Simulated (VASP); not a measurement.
A run of VASP 6.6.1 is set up as follows.

INCAR

```
SYSTEM = P2Ir2O7
  PREC = Accurate
  ENCUT = 520
  EDIFF = 1E-6
  ISMEAR = -1
  SIGMA = 0.05
  LREAL = .False.
  LASPH = .True.
  NELM = 120
  ALGO = Normal
  ISIF = 2
  LWAVE = .False.
  LCHARG = .False.
  GGA = PE
  NBANDS = 54
  GGA_COMPAT = .False.
  NELMDL = -8
```

File KPOINTS:

```
regular mesh
0
Gamma
  3 3 1
  0 0 0
```

POSCAR

```
P2Ir2O7
1.0
    5.3460120000      0.0000000000      0.0000000000
    0.7790520000      4.6467280000      0.0000000000
    0.0000000000      0.0000000000     14.4542930000
O Ir P
7 2 2
Direct
    0.8138427393      0.1340885457      0.2232254459
    0.0961375186      0.2919094899      0.0112753353
    0.4426943083      0.8340520469      0.2108595695
    0.8475225129      0.7762055365      0.1103207192
    0.2130450132      0.4225209653      0.2717516519
    0.3498387513      0.7531549081      0.0284886296
    0.5509369735      0.2477874754      0.1040197539
    0.4208481260      0.7271682354      0.3382167499
    0.2156353446      0.5366212526      0.1222224428
    0.9739706541      0.2369189675      0.3064767678
    0.6474691957      0.9802951668      0.1545570579
```

Potentials or basis: VASP PAW PBE potentials, release 64 (O, Ir_sv_GW, P).

Run with:

```sh
$ cat potpaw_PBE.64/O/POTCAR potpaw_PBE.64/Ir_sv_GW/POTCAR potpaw_PBE.64/P/POTCAR > POTCAR
$ mpirun -np 1 vasp_std > vasp.out
```

Estimate the largest force.

7.468 eV/Å.

What does it give for the band gap on the k mesh?

0.06 eV (least direct gap 0.09 eV).

Forces in eV/Å, atoms in the order of the input:
```
O    2.235  0.889  3.139
O    1.064  1.512  4.007
O    0.494  0.742 -1.505
O    1.709 -2.507 -1.065
O   -2.080 -0.752 -0.599
O   -1.325 -0.692  2.571
O   -2.252  2.161 -1.458
Ir  -1.074 -0.253  0.859
Ir   0.261 -0.951 -7.403
P    1.515  0.342  0.890
P   -0.548 -0.490  0.563
```

Caveat: the k points lie up to 0.45 Å⁻¹ apart; there is no dipole correction, which matters where the two faces differ; spin-orbit coupling is left out, which moves the levels of the heavy elements.

The PBE single point behind this (11 atoms in its input) needed 4.7 min of wall time on one MPI rank of AMD EPYC 7R13 (Zen 3). The host was shared with other jobs, which can slow a run.
